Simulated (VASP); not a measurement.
A run of VASP 6.6.1:

File INCAR:

```
SYSTEM = HPb32
PREC     = Accurate       ! precision mode
ENCUT    = 520            ! plane-wave cutoff, eV
EDIFF    = 1E-6           ! SCF threshold, eV
ISMEAR   = -1             ! smearing method
SIGMA    = 0.15           ! smearing width, eV
LREAL    = Auto         
LASPH    = .TRUE.         ! aspherical terms in the spheres
NELM     = 60             ! most SCF steps
ALGO     = Normal         ! electronic algorithm
ISIF     = 2              ! what is computed and relaxed
LWAVE    = .FALSE.        ! write WAVECAR
LCHARG   = .FALSE.        ! write CHGCAR
GGA      = PE             ! functional
IVDW     = 12             ! dispersion correction
NBANDS   = 246            ! bands
```

The input KPOINTS:

```
regular mesh
0
G
  1 1 1
  0 0 0
```

File POSCAR:

```
HPb32
1.0
    9.9000000000      0.0000000000      0.0000000000
    0.0000000000      9.9000000000      0.0000000000
    0.0000000000      0.0000000000      9.9000000000
Pb H
32 1
Direct
    0.4850909091     -0.0020505051      0.0333333333
    0.7592828283      0.2655757576     -0.0107070707
    0.7428888889     -0.0129393939      0.2094141414
   -0.0130606061      0.0151212121     -0.0013838384
    0.1873131313      0.2488585859     -0.0073737374
    0.4899797980      0.5014949495     -0.0368383838
    0.7080606061      0.7290101010     -0.0415555556
    0.2472626263     -0.0367474747      0.2453838384
    0.5092323232      0.2525656566      0.2879797980
    0.6994747475      0.5215555556      0.2105858586
    0.5834242424     -0.0256262626      0.5321717172
    0.7324343434      0.2875050505      0.4994242424
    0.8152626263      0.0072727273      0.7424949495
   -0.0141616162      0.5038787879     -0.0027474747
    0.2423434343      0.7435050505     -0.0163737374
   -0.0346868687      0.2890303030      0.2369595960
    0.2608989899      0.5495050505      0.2437676768
    0.5036161616      0.7692121212      0.3100505051
   -0.0151212121      0.0099494949      0.4079292929
    0.2522929293      0.2369090909      0.5152929293
    0.4938686869      0.5147474747      0.5166969697
    0.7729090909      0.7634141414      0.4997979798
    0.2706969697     -0.0274040404      0.7405353535
    0.5201515152      0.1742626263      0.7488888889
    0.7755959596      0.5004343434      0.7461313131
   -0.0192828283      0.7211313131      0.2472424242
    0.0496363636      0.5386161616      0.5500505051
    0.2453939394      0.7703131313      0.5375454545
    0.0262727273      0.2963636364      0.7347272727
    0.2690505051      0.5004646465      0.7573030303
    0.5106464646      0.7811313131      0.7756868687
   -0.0013636364      0.7427676768      0.7844646465
    0.5350909091      0.5073030303      0.6862626263
```

Potentials or basis: VASP PAW PBE potentials, release 64 (Pb_d, H).

The run is started by

```console
$ cat potpaw_PBE.64/Pb_d/POTCAR potpaw_PBE.64/H/POTCAR > POTCAR
$ mpirun -np 1 vasp_gam > vasp.out
```

Hardware: 1 thread of Intel(R) Xeon(R) Platinum 8488C (Sapphire Rapids), with other jobs on the host.

Q: How long does it take, and how much memory?

A: It took 7.9 min on 1 thread of Intel(R) Xeon(R) Platinum 8488C (Sapphire Rapids) (shared host), peak memory 0.95 GiB. Counts: scf iterations 14, k points 1.
